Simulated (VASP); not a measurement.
# Sb (P4/mmm) in VASP: notebook

The runs below take Sb through electric field gradients, with PBEsol.

Everything below comes from runs of VASP 6.6.1. Logs are shortened: lines on timing, memory, paths and dates and some standing lists are left out, and cuts for length are marked.

## Step 1: The cell of the first run

It takes space group P4/mmm (No. 123, tetragonal). Conventional cell: a = 3.097 Å, b = 3.097 Å, c = 3.160 Å, α = 90.00°, β = 90.00°, γ = 90.00°. Sb (site symmetry 4/mmm) has 6 Sb at 3.10 to 3.16 Å within 4.1 Å.

## Step 2: Electric field gradients, PBEsol (equal xx and yy strain of -2 %)

INCAR reads:

```
SYSTEM = Sb
  ALGO = Normal
  EDIFF = 1E-8
  ENCUT = 400
  GGA = PS
  GGA_COMPAT = .FALSE.
  ISIF = 2
  ISMEAR = -1
  LASPH = .TRUE.
  LCHARG = .FALSE.
  LEFG = .TRUE.
  LREAL = .FALSE.
  LWAVE = .FALSE.
  NBANDS = 8
  NELM = 120
  PREC = Accurate
  SIGMA = 0.05
```

KPOINTS reads:

```
k-points
0
G
  13 13 13
  0 0 0
```

POSCAR reads:

```
Sb
1.0
    3.0968000000      0.0000000000      0.0000000000
    0.0000000000      3.0968000000      0.0000000000
    0.0000000000      0.0000000000      3.1600000000
Sb
1
Direct
    0.0000000000      0.0000000000      0.0000000000
```

Potentials or basis: VASP PAW PBE potentials, release 64 (Sb).

The run is started by

```bash
cat potpaw_PBE.64/Sb/POTCAR > POTCAR
mpirun -np 1 vasp_std > vasp.out
```

OUTCAR:

```text
SYSTEM = Sb
   EDIFF = 1E-8
   ENCUT = 400
   GGA = PS
   ISIF = 2
   ISMEAR = -1
   LASPH = .TRUE.
   LREAL = .FALSE.
   NELM = 120
   PREC = Accurate

 ion  position               nearest neighbor table
   1  0.000  0.000  0.000-

  LATTYP: Found a simple tetragonal cell.
 ALAT       =     3.0968000000
 C/A-ratio  =     1.0204081633

  Lattice vectors:

 A1 = (   3.0968000000,   0.0000000000,   0.0000000000)
 A2 = (   0.0000000000,   3.0968000000,   0.0000000000)
 A3 = (   0.0000000000,   0.0000000000,   3.1600000000)

Analysis of symmetry for initial positions (statically):
=====================================================================
 Subroutine PRICEL returns:
 Original cell was already a primitive cell.

 Routine SETGRP: Setting up the symmetry group for a
 simple tetragonal supercell.

 Subroutine GETGRP returns: Found 16 space group operations
 (whereof 16 operations were pure point group operations)
 out of a pool of 16 trial point group operations.

The static configuration has the point symmetry D_4h.

Analysis of symmetry for dynamics (positions and initial velocities):
=====================================================================
 Subroutine PRICEL returns:
 Original cell was already a primitive cell.

 Routine SETGRP: Setting up the symmetry group for a
 simple tetragonal supercell.

 Subroutine GETGRP returns: Found 16 space group operations
 (whereof 16 operations were pure point group operations)
 out of a pool of 16 trial point group operations.

The dynamic configuration has the point symmetry D_4h.

 Subroutine INISYM returns: Found 16 space group operations
 (whereof 16 operations are pure point group operations),
 and found     1 'primitive' translations

----------------------------------------------------------------------------------------

                                     Primitive cell

  volume of cell :      30.3049

  direct lattice vectors                    reciprocal lattice vectors
     3.096800000  0.000000000  0.000000000     0.322913976  0.000000000  0.000000000
     0.000000000  3.096800000  0.000000000     0.000000000  0.322913976  0.000000000
     0.000000000  0.000000000  3.160000000     0.000000000  0.000000000  0.316455696

[... 119 lines left out ...]

 Free energy of the ion-electron system (eV)
  ---------------------------------------------------
  ext. energy  EPLUGINS =         0.00000000
  ---------------------------------------------------
  free energy    TOTEN  =        -4.52877637 eV

  energy without entropy =       -4.52578807  energy(sigma->0) =       -4.52728222

 E-fermi :   6.8465     XC(G=0):  -9.6871

 val. band max:        6.8375527778   @ k =   0.2308   0.1538   0.3077
 cond. band min:       6.8795705013   @ k =   0.0000   0.0000   0.1538
 fundamental gap:      0.0420177235
 Fermi energy:         6.8464843914

 k-point     1 :       0.0000    0.0000    0.0000
  band No.  band energies     occupation
      1      -5.4936      2.00000
      2       9.6426      0.00000
      3      10.1961      0.00000
      4      10.1961      0.00000
      5      13.5350      0.00000
      6      13.8539      0.00000
      7      14.8919      0.00000
      8      24.3413      0.00000
[... 243 lines left out ...]
 k-point    24 :       0.3846    0.3077    0.0000
  band No.  band energies     occupation
      1      -2.2503      2.00000
      2       3.4676      2.00000
      3       5.4480      2.00000
      4      11.7359      0.00000
      5      12.5178      0.00000
      6      16.8230      0.00000
      7      19.5189      0.00000
      8      19.9307      0.00000

 [... further k-points ...]

------------------------ aborting loop because EDIFF is reached ----------------------------------------

  FORCE on cell =-STRESS in cart. coord.  units (eV):
  Direction    XX          YY          ZZ          XY          YZ          ZX
  --------------------------------------------------------------------------------------
  -------------------------------------------------------------------------------------
  Total       -0.3726180     -0.3726180     -0.9630840      0.0000000     -0.0000000      0.0000000
  in kB      -19.6997638    -19.6997638    -50.9168283      0.0000000     -0.0000000      0.0000000
  external PRESSURE =     -30.1054520 kB  Pullay stress =       0.0000000 kB

 VOLUME and BASIS-vectors are now :
 -----------------------------------------------------------------------------
  energy-cutoff  :      400.00
  volume of cell :       30.30
      direct lattice vectors                 reciprocal lattice vectors
     3.096800000  0.000000000  0.000000000     0.322913976  0.000000000  0.000000000
     0.000000000  3.096800000  0.000000000     0.000000000  0.322913976  0.000000000
     0.000000000  0.000000000  3.160000000     0.000000000  0.000000000  0.316455696

 POSITION                                       TOTAL-FORCE (eV/Angst)
 -----------------------------------------------------------------------------------
      0.00000      0.00000      0.00000         0.000000      0.000000      0.000000
 -----------------------------------------------------------------------------------
    total drift:                               -0.000000     -0.000000      0.000000

  FREE ENERGIE OF THE ION-ELECTRON SYSTEM (eV)
  ---------------------------------------------------
  free  energy   TOTEN  =        -4.5287763691 eV

  energy  without entropy=       -4.5257880656  energy(sigma->0) =       -4.52728222

 Electric field gradients (V/A^2)
---------------------------------------------------------------------
 ion       V_xx      V_yy      V_zz      V_xy      V_xz      V_yz
---------------------------------------------------------------------
   1      -5.058    -5.058    10.117    -0.000    -0.000    -0.000
---------------------------------------------------------------------

 Electric field gradients after diagonalization (V/A^2)
 (convention: |V_zz| > |V_xx| > |V_yy|)
----------------------------------------------------------------------
 ion       V_xx      V_yy      V_zz     asymmetry (V_yy - V_xx)/ V_zz
----------------------------------------------------------------------
   1      -5.058    -5.058    10.117       0.000
----------------------------------------------------------------------

           NMR quadrupolar parameters

 Cq : quadrupolar parameter    Cq=e*Q*V_zz/h
 eta: asymmetry parameters     (V_yy - V_xx)/ V_zz
 Q  : nuclear electric quadrupole moment in mb (millibarn)
----------------------------------------------------------------------
 ion       Cq(MHz)       eta       Q (mb)
----------------------------------------------------------------------
   1       0.024       0.000       1.000
----------------------------------------------------------------------
```

OSZICAR:

```text
N       E                     dE             d eps       ncg     rms          rms(c)
DAV:   1     0.324787720869E+01    0.32479E+01   -0.13568E+03  3168   0.315E+02
DAV:   2    -0.443658490905E+01   -0.76845E+01   -0.74327E+01  4400   0.475E+01
DAV:   3    -0.452992924693E+01   -0.93344E-01   -0.92966E-01  3848   0.583E+00
DAV:   4    -0.453032936407E+01   -0.40012E-03   -0.40011E-03  4848   0.450E-01
DAV:   5    -0.453033075188E+01   -0.13878E-05   -0.13877E-05  4040   0.172E-02    0.181E+00
DAV:   6    -0.452944655224E+01    0.88420E-03   -0.46402E-04  4208   0.131E-01    0.107E+00
DAV:   7    -0.452876803317E+01    0.67852E-03   -0.11308E-03  3528   0.199E-01    0.609E-02
DAV:   8    -0.452877554262E+01   -0.75094E-05   -0.33873E-05  4488   0.389E-02    0.553E-03
DAV:   9    -0.452877645010E+01   -0.90749E-06   -0.74263E-07  4328   0.608E-03    0.172E-03
DAV:  10    -0.452877632170E+01    0.12840E-06   -0.16757E-07  4288   0.216E-03    0.271E-04
DAV:  11    -0.452877634715E+01   -0.25444E-07   -0.23930E-09  3992   0.344E-04    0.950E-05
DAV:  12    -0.452877635949E+01   -0.12343E-07   -0.93114E-10  2488   0.168E-04    0.832E-05
DAV:  13    -0.452877636912E+01   -0.96278E-08   -0.31031E-11  2104   0.414E-05
   1 F= -.45287764E+01 E0= -.45272822E+01  d E =-.298830E-02
```

Wall time 22 s (1 thread of Intel Xeon 8481C, shared host); peak memory 0.14 GiB.

Results:

```yaml
Free_energy: -4.5288 eV
Pressure: -3.0 GPa
Band_gap_on_the_k_mesh: zero (an odd number of electrons rules out a gap without spin polarisation)
Largest_electric_field_gradient_by_atom: Sb +10.1 V/Å²
```

Stress tensor (GPa, compression positive):
```
-1.97  0.00  0.00
 0.00 -1.97  0.00
 0.00  0.00 -5.09
```

Electric field gradients, principal values (V/Å²):
| atom | least | middle | greatest (by size) |
| --- | --- | --- | --- |
| 1 Sb | -5.058 | -5.058 | 10.117 |

Caveat: the cell differs from its parent crystal (equal xx and yy strain of -2 %); the cell stands under tension; without QUAD_EFG the Cq values of the log hold for a quadrupole moment of 1 mb, not for the nuclei; the PAW data sets were made with another functional, which shifts forces and pressure a little; spin-orbit coupling is left out, which moves the levels of the heavy elements; an odd number of electrons without spin polarisation forces a metal; a magnetic or distorted state may lie lower.

## Step 3: Electric field gradients, PBEsol (equal xx and yy strain of -2 %)

INCAR reads:

```
ALGO = Normal ; EDIFF = 1E-8
ENCUT = 400 ; GGA = PS
GGA_COMPAT = F ; ISIF = 2
ISMEAR = -1 ; LASPH = T
LCHARG = F ; LEFG = T
LREAL = F ; LWAVE = F
NBANDS = 8 ; NELM = 120
PREC = Accurate ; SIGMA = 0.05
```

KPOINTS reads:

```
k-points
0
Gamma
  13 13 13
```

POSCAR is that of step 2.

Potentials or basis: VASP PAW PBE potentials, release 64 (Sb).

The run is started by

```bash
cat potpaw_PBE.64/Sb/POTCAR > POTCAR
mpirun -np 1 vasp_std > vasp.out
```

OUTCAR:

```text
EDIFF = 1E-8
   ENCUT = 400
   GGA = PS
   ISIF = 2
   ISMEAR = -1
   LASPH = T
   LREAL = F
   NELM = 120
   PREC = Accurate

 ion  position               nearest neighbor table
   1  0.000  0.000  0.000-

  LATTYP: Found a simple tetragonal cell.
 ALAT       =     3.0968000000
 C/A-ratio  =     1.0204081633

  Lattice vectors:

 A1 = (   3.0968000000,   0.0000000000,   0.0000000000)
 A2 = (   0.0000000000,   3.0968000000,   0.0000000000)
[... 469 lines left out ...]
    total drift:                               -0.000000     -0.000000      0.000000

  FREE ENERGIE OF THE ION-ELECTRON SYSTEM (eV)
  ---------------------------------------------------
  free  energy   TOTEN  =        -4.5287763691 eV

  energy  without entropy=       -4.5257880656  energy(sigma->0) =       -4.52728222

 Electric field gradients (V/A^2)
---------------------------------------------------------------------
 ion       V_xx      V_yy      V_zz      V_xy      V_xz      V_yz
---------------------------------------------------------------------
   1      -5.058    -5.058    10.117    -0.000    -0.000    -0.000
---------------------------------------------------------------------

 Electric field gradients after diagonalization (V/A^2)
 (convention: |V_zz| > |V_xx| > |V_yy|)
----------------------------------------------------------------------
 ion       V_xx      V_yy      V_zz     asymmetry (V_yy - V_xx)/ V_zz
----------------------------------------------------------------------
   1      -5.058    -5.058    10.117       0.000
----------------------------------------------------------------------

           NMR quadrupolar parameters

 Cq : quadrupolar parameter    Cq=e*Q*V_zz/h
 eta: asymmetry parameters     (V_yy - V_xx)/ V_zz
 Q  : nuclear electric quadrupole moment in mb (millibarn)
----------------------------------------------------------------------
 ion       Cq(MHz)       eta       Q (mb)
----------------------------------------------------------------------
   1       0.024       0.000       1.000
----------------------------------------------------------------------
```

It took 35 s on 1 thread of Intel Xeon 8481C, shared host; peak memory 0.14 GiB.

Results:

| Item | Value |
| --- | --- |
| Free energy | -4.5288 eV |
| Pressure | -3.0 GPa |
| Band gap on the k mesh | zero (an odd number of electrons rules out a gap without spin polarisation) |
| Largest electric field gradient by atom | Sb +10.1 V/Å² |

Electric field gradients, principal values (V/Å²):
| atom | least | middle | greatest (by size) |
| --- | --- | --- | --- |
| 1 Sb | -5.058 | -5.058 | 10.117 |

Caveat: the cell differs from its parent crystal (equal xx and yy strain of -2 %); the cell stands under tension; without QUAD_EFG the Cq values of the log hold for a quadrupole moment of 1 mb, not for the nuclei; the PAW data sets were made with another functional, which shifts forces and pressure a little; spin-orbit coupling is left out, which moves the levels of the heavy elements; an odd number of electrons without spin polarisation forces a metal; a magnetic or distorted state may lie lower.

[end of part 1 of 2]

The gap in the log of VASP goes by the Fermi energy; the results here count the filled bands.